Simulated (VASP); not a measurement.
Input of a VASP 6.6.1 run:

Contents of INCAR:

```
SYSTEM = PbS
  ALGO = Normal
  EDIFF = 1E-6
  ENCUT = 500
  GGA = PS
  GGA_COMPAT = .False.
  ISIF = 2
  ISMEAR = 0
  LASPH = .True.
  LCHARG = .False.
  LREAL = .False.
  LWAVE = .False.
  NBANDS = 28
  NELM = 120
  PREC = Accurate
  SIGMA = 0.01
```

The input KPOINTS:

```
k-points
0
Gamma
  3 3 2
  0 0 0
```

File POSCAR:

```
PbS
1.0
    4.9970879580      0.0000000000      0.0000000000
   -2.4985439790      4.3276051166      0.0000000000
    0.0000000000      0.0000000000      5.9970707097
Pb S
2 2
Direct
    0.3333333333      0.6666666667      0.2500000000
    0.6666666667      0.3333333333      0.7500000000
    0.6666666667      0.3333333333      0.2500000000
    0.3333333333      0.6666666667      0.7500000000
```

Potentials or basis: VASP PAW PBE potentials, release 64 (Pb_d, S).

Run with:

```console
$ cat potpaw_PBE.64/Pb_d/POTCAR potpaw_PBE.64/S/POTCAR > POTCAR
$ mpirun -np 1 vasp_std > vasp.out
```

Estimate the band gap on the k mesh.

1.30 eV, direct.

What does it give for the pressure?

-0.7 GPa.

Stress tensor (GPa, compression positive):
```
-2.09  0.00  0.00
 0.00 -2.09  0.00
 0.00  0.00  2.11
```

Caveat: the k points lie up to 0.52 Å⁻¹ apart; the PAW data sets were made with another functional, which shifts forces and pressure a little; spin-orbit coupling is left out, which moves the levels of the heavy elements. A k mesh can miss the band edges.

The PBEsol single point behind this (4 atoms in its input) needed 28 s on one MPI rank of Intel Xeon 6975P-C. The host was shared with other jobs.
